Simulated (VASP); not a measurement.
# Sr: single point with r2SCAN

Sr:

```xyz
2
Lattice="4.5194 0.0000 0.0000 0.0000 4.5194 0.0000 0.0000 0.0000 10.4826" Properties=species:S:1:pos:R:3 pbc="T T T"
Sr    0.0000    2.2597    7.8592
Sr    2.2597    0.0000    2.6235
```

```yaml
Program: VASP 6.6.1
Task: single point
Functional: r2SCAN
Potentials_or_basis: VASP PAW PBE potentials, release 64 (Sr_sv)
Cutoff: 440 eV
k_mesh: 8 × 8 × 4
Occupations: gaussian, width 0.1 eV
Spin: no spin polarisation
```

The pressure is -1.7 GPa. The band gap on the k mesh is zero (bands 10 and 11 overlap by 0.84 eV).

Forces on the atoms (eV/Å):
```
Sr   0.000  0.000 -0.002
Sr   0.000  0.000  0.002
```

Stress tensor (GPa, compression positive):
```
-1.46  0.00  0.00
 0.00 -1.46  0.00
 0.00  0.00 -2.18
```

Levels at points of the mesh, in eV from the Fermi level:
| k point | band 6 | band 7 | band 8 | band 9 | band 10 | band 11 | band 12 | band 13 | band 14 | band 15 |
| --- | --- | --- | --- | --- | --- | --- | --- | --- | --- | --- |
| (0.00, 0.00, 0.00) | -20.57 | -20.57 | -20.57 | -2.86 | -1.83 | -0.58 | 0.88 | 1.04 | 1.19 | 2.71 |
| (0.50, 0.00, 0.00) | -20.62 | -20.56 | -20.56 | -0.77 | -0.77 | 0.30 | 0.30 | 0.55 | 0.55 | 2.28 |
| (0.50, 0.50, 0.00) | -20.62 | -20.62 | -20.62 | 0.20 | 0.20 | 1.11 | 1.11 | 1.37 | 1.37 | 2.17 |
| (0.00, 0.00, 0.50) | -20.57 | -20.57 | -20.57 | -2.49 | -2.48 | 0.42 | 0.42 | 0.96 | 0.96 | 3.02 |
| (0.50, 0.00, 0.50) | -20.62 | -20.56 | -20.56 | -0.67 | -0.67 | -0.13 | -0.13 | 0.94 | 0.94 | 2.52 |
| (0.50, 0.50, 0.50) | -20.62 | -20.62 | -20.62 | 0.25 | 0.25 | 1.23 | 1.23 | 1.23 | 1.23 | 1.85 |

It took 6 min on 1 thread of Intel(R) Xeon(R) Processor (Emerald Rapids), with other jobs on the host, peak memory 0.35 GiB.

Caveat: the PAW data sets were made with another functional, which shifts forces and pressure a little.
